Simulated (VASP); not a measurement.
Ga14SiN16 (a cell with a defect), 31 atoms in the cell. The cell holds a defect, 31 atoms: a = 6.437 Å, b = 6.437 Å, c = 10.487 Å, α = 90.00°, β = 90.00°, γ = 120.00°. 

| Property | Result |
| --- | --- |
| Program | VASP 6.6.1 |
| Task | single point |
| Functional | PBE |
| Potentials or basis | VASP PAW PBE potentials, release 64 (Si, Ga_d, N) |
| Cutoff | 520 eV |
| k mesh | 2 × 2 × 2, shifted |
| Occupations | fermi-dirac, width 0.01 eV |
| Spin | no spin polarisation |
| Dipole correction | no |
| Further INCAR settings | LREAL = Auto; ALGO = Normal; EDIFF = 1e-07; NBANDS = 154 |

Potentials or basis: VASP PAW PBE potentials, release 64 (Si, Ga_d, N).

Launch:

```sh
$ cat potpaw_PBE.64/Si/POTCAR potpaw_PBE.64/Ga_d/POTCAR potpaw_PBE.64/N/POTCAR > POTCAR
$ mpirun -np 1 vasp_std > vasp.out
```

Hardware: 1 thread of Intel(R) Xeon(R) Platinum 8259CL CPU @ 2.50GHz (Skylake/Cascade Lake), with other jobs on the host.

**Question.** Estimate the wall time of this run.

**Answer.** It took 39 min on 1 thread of Intel(R) Xeon(R) Platinum 8259CL CPU @ 2.50GHz (Skylake/Cascade Lake), on a shared host, peak memory 0.72 GiB. Counts: scf iterations 29, k points 12.
